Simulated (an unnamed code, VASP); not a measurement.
**ZnS: VASP beside the unnamed code**

INCAR

```
SYSTEM = ZnS
ALGO     = Normal         ! electronic algorithm
EDIFF    = 1E-6           ! SCF threshold, eV
ENCUT    = 520            ! plane-wave cutoff, eV
GGA      = PE             ! functional
ISIF     = 2              ! what is computed and relaxed
ISMEAR   = 0              ! smearing method
LASPH    = .True.         ! aspherical terms in the spheres
LCHARG   = .True.         ! write CHGCAR
LELF     = .True.         ! ELF
LREAL    = .False.        ! projectors in reciprocal space
LVHAR    = .True.       
LWAVE    = .False.        ! write WAVECAR
NBANDS   = 46             ! bands
NELM     = 100            ! most SCF steps
PREC     = Accurate       ! precision mode
SIGMA    = 0.05           ! smearing width, eV
```

File KPOINTS:

```
k-points
0
Gamma
  7 7 3
  0 0 0
```

Contents of POSCAR:

```
ZnS
1.0
   -2.7046500000     -2.7046500000      0.0000000000
    2.7046500000     -2.7046500000      0.0000000000
    0.0000000000      0.0000000000     11.8186000000
Zn S
4 4
Direct
    0.0000000000      0.0000000000      0.8581758838
    0.5000000000      0.5000000000      0.1716351768
    0.0000000000      0.0000000000      0.4004820791
    0.5000000000      0.5000000000      0.6293289814
    0.5000000000      0.0000000000      0.2860586279
    0.0000000000      0.5000000000      0.5149055303
    0.5000000000      0.0000000000      0.7437524326
    0.0000000000      0.5000000000      0.0572117256
```

Input for the unnamed code:

```yaml
crystal:
  lattice:
    - [-2.70465, -2.70465, 0.0]
    - [2.70465, -2.70465, 0.0]
    - [0.0, 0.0, 11.8186]
  atoms:
    - { symbol: Zn, position: [0.0, 0.0, 0.8581758838] }
    - { symbol: Zn, position: [0.5, 0.5, 0.1716351768] }
    - { symbol: Zn, position: [0.0, 0.0, 0.4004820791] }
    - { symbol: Zn, position: [0.5, 0.5, 0.6293289814] }
    - { symbol: S, position: [0.5, 0.0, 0.2860586279] }
    - { symbol: S, position: [0.0, 0.5, 0.5149055303] }
    - { symbol: S, position: [0.5, 0.0, 0.7437524326] }
    - { symbol: S, position: [0.0, 0.5, 0.0572117256] }
basis:
  ecutwfc: 420
kpoints:
  mp_grid: { grid: [7, 7, 3] }
hamiltonian:
  xc: pbe
scf:
  occupations: { method: gaussian, width: 0.05 }
output:
  forces: true
  stress: true
  eigenvalues: true
```

Alike in both runs: task single point; functional PBE; k mesh 7 × 7 × 3; occupations gaussian, width 0.05 eV; no spin polarisation.

|  | VASP | unnamed code |
| --- | --- | --- |
| version | VASP 6.6.1 | unnamed code |
| potentials or method | VASP PAW PBE potentials, release 64 (Zn, S) | scalar-relativistic, plane waves, PAW |
| plane-wave cutoff (eV) | 520 | 420 |
| valence electrons in the cell | 72 | 72 |

```tsv
	VASP	unnamed code	unnamed code less VASP
gap on the k mesh at the Fermi level (eV)	0.17	0.17	-0.001
least direct gap on the mesh (eV)	0.29	0.29	-0.001
pressure (GPa)	-1.2	-1.3	-0.13
traceless stress, the component that is largest in VASP (GPa)	-3.31	-3.32	-0.006
rms of the force components (eV/Å)	0.579	0.575	-0.0048
```

Atom by atom the forces differ by 0.005 eV/Å (rms over components).

Cost of the runs:

- unnamed code: 12 s of wall time on 2 threads of an Arm Neoverse V2, started by `dft run input.yaml --threads 2 --pin off --max-ram 5120MiB --backend cpu --events-out ev --progress --plain --runs-dir out`.

Each run was timed once on a shared host, so it is rough. A time includes anything else that the run computed. The unnamed code was a development build.
